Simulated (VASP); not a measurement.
Write the native input for VASP 6.6.1 that does the following.

* Task: G0W0 quasiparticle levels
* Functional: PBE
* Potentials or basis: VASP PAW PBE potentials, release 64 (Be_GW, Cd_GW, O_GW)
* Cutoff: 500 eV
* k mesh: 4 × 4 × 4
* Occupations: gaussian, width 0.01 eV
* Spin: no spin polarisation
* Dipole correction: no
* GW scheme: G0W0
* GW iterations: 1
* Cutoff of the response function: 60
* Frequency points: 48
* Empty bands: 30
* Further INCAR settings: ALGO = EVGW0; EDIFF = 1e-08; NBANDS = 43

The system is BeCdO2.

```
Be Cd O
1.0
     1.52433    0.88007    5.44536
    -1.52433    0.88007    5.44536
     0.00000   -1.76015    5.44536
Be Cd O
1 1 2
Direct
  0.99516 0.99516 0.99516
  0.49262 0.49262 0.49262
  0.36164 0.36164 0.36164
  0.90058 0.90058 0.90058
```

One way to write it, as run:

POSCAR

```
BeCdO2
1.0
    1.5243326383      0.8800738590      5.4453619610
   -1.5243326383      0.8800738590      5.4453619610
    0.0000000000     -1.7601477181      5.4453619610
Be Cd O
1 1 2
Direct
    0.9951617304     -0.0048382696     -0.0048382696
    0.4926224132      0.4926224132      0.4926224132
    0.3616376548      0.3616376548      0.3616376548
    0.9005782017      0.9005782017      0.9005782017
```

INCAR.step1

```
SYSTEM = BeCdO2
PREC = Accurate
ENCUT = 500
EDIFF = 1E-8
ISMEAR = 0
SIGMA = 0.01
LREAL = .False.
LASPH = .True.
NELM = 80
ALGO = Normal
LWAVE = .True.
LCHARG = .False.
GGA = PE
```

INCAR.step2

```
SYSTEM = BeCdO2
PREC = Accurate
ENCUT = 500
EDIFF = 1E-8
ISMEAR = 0
SIGMA = 0.01
LREAL = .False.
LASPH = .True.
NELM = 1
ALGO = Exact
LWAVE = .True.
LCHARG = .False.
GGA = PE
NBANDS = 43
LOPTICS = .True.
ISTART = 1
```

INCAR.step3

```
SYSTEM = BeCdO2
PREC = Accurate
ENCUT = 500
EDIFF = 1E-8
ISMEAR = 0
SIGMA = 0.01
LREAL = .False.
LASPH = .True.
ALGO = EVGW0
LWAVE = .False.
LCHARG = .False.
GGA = PE
NELMGW = 1
NBANDS = 43
ENCUTGW = 60.0
NOMEGA = 48
PRECFOCK = Fast
ISTART = 1
NBANDSGW = 21
```

KPOINTS

```
regular mesh
0
Gamma
  4 4 4
  0 0 0
```

Potentials or basis: VASP PAW PBE potentials, release 64 (Be_GW, Cd_GW, O_GW).

Launch:

```bash
$ cat potpaw_PBE.64/Be_GW/POTCAR potpaw_PBE.64/Cd_GW/POTCAR potpaw_PBE.64/O_GW/POTCAR > POTCAR
$ cp INCAR.step1 INCAR
$ mpirun -np 1 vasp_std > vasp.out
$ cp INCAR.step2 INCAR
$ mpirun -np 1 vasp_std > vasp.out
$ cp INCAR.step3 INCAR
$ mpirun -np 1 vasp_std > vasp.out
```

Results of the run:

| Quantity | Value |
| --- | --- |
| Quasiparticle gap | 1.86 eV |
| Least direct quasiparticle gap | 1.86 eV |
| Band gap of the starting levels on the mesh | 0.85 eV |
| Least direct gap of the starting levels on the mesh | 0.85 eV |

Caveat: the k points lie up to 0.60 Å⁻¹ apart; bands, screening cutoff and mesh are small and nothing is extrapolated, so the quasiparticle values aren't converged.

Run time: 12 min on 1 thread of Intel(R) Xeon(R) Platinum 8375C CPU @ 2.90GHz (Ice Lake), on a shared host, peak memory 0.54 GiB.
